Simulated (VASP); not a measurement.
# BN: single point with PBE

System: BN, a wire with vacuum.

```
B N
1.0
    10.50000    0.00000    0.00000
     0.00000    9.30000    0.00000
     0.00000    0.00000    2.67994
B N
2 2
Direct
  0.43689 0.50000 0.00000
  0.56311 0.50000 0.50000
  0.40120 0.50000 0.50000
  0.59880 0.50000 0.00000
```

| Item | Value |
| --- | --- |
| Program | VASP 6.6.1 |
| Task | single point |
| Functional | PBE |
| Potentials or basis | VASP PAW PBE potentials, release 64 (B, N) |
| Cutoff | 520 eV |
| k mesh | 1 × 1 × 23 |
| Occupations | gaussian, width 0.05 eV |
| Spin | collinear spin, ferromagnetic start |
| Starting moments | [0.5, 0.5, 0.5, 0.5] μB |

| Item | Value |
| --- | --- |
| Largest force | 0.053 eV/Å |
| Band gap on the k mesh | 3.53 eV (least direct gap 4.08 eV) |
| Net moment | 0.00 μB per cell |
| Valence electrons inside the program's atomic spheres | B 2.07; N 3.95 |

Forces on the atoms (eV/Å):
```
B   -0.053  0.000  0.000
B    0.053  0.000  0.000
N    0.003  0.000  0.000
N   -0.003  0.000  0.000
```

Levels at points of the mesh, in eV from the valence-band top:
Spin up:
| k point | band 4 | band 5 | band 6 | band 7 | band 8 | band 9 | band 10 | band 11 | band 12 | band 13 |
| --- | --- | --- | --- | --- | --- | --- | --- | --- | --- | --- |
| (0.00, 0.00, 0.00) | -6.06 | -5.29 | -4.79 | -1.85 | -0.44 | 5.15 | 6.86 | 7.10 | 7.10 | 7.75 |
Spin down:
| k point | band 4 | band 5 | band 6 | band 7 | band 8 | band 9 | band 10 | band 11 | band 12 | band 13 |
| --- | --- | --- | --- | --- | --- | --- | --- | --- | --- | --- |
| (0.00, 0.00, 0.00) | -6.06 | -5.29 | -4.79 | -1.85 | -0.44 | 5.15 | 6.85 | 7.10 | 7.10 | 7.74 |

Wall time 2.1 min on 1 thread of Intel(R) Xeon(R) Platinum 8259CL CPU @ 2.50GHz (Skylake/Cascade Lake), with other jobs on the host, peak memory 0.45 GiB.
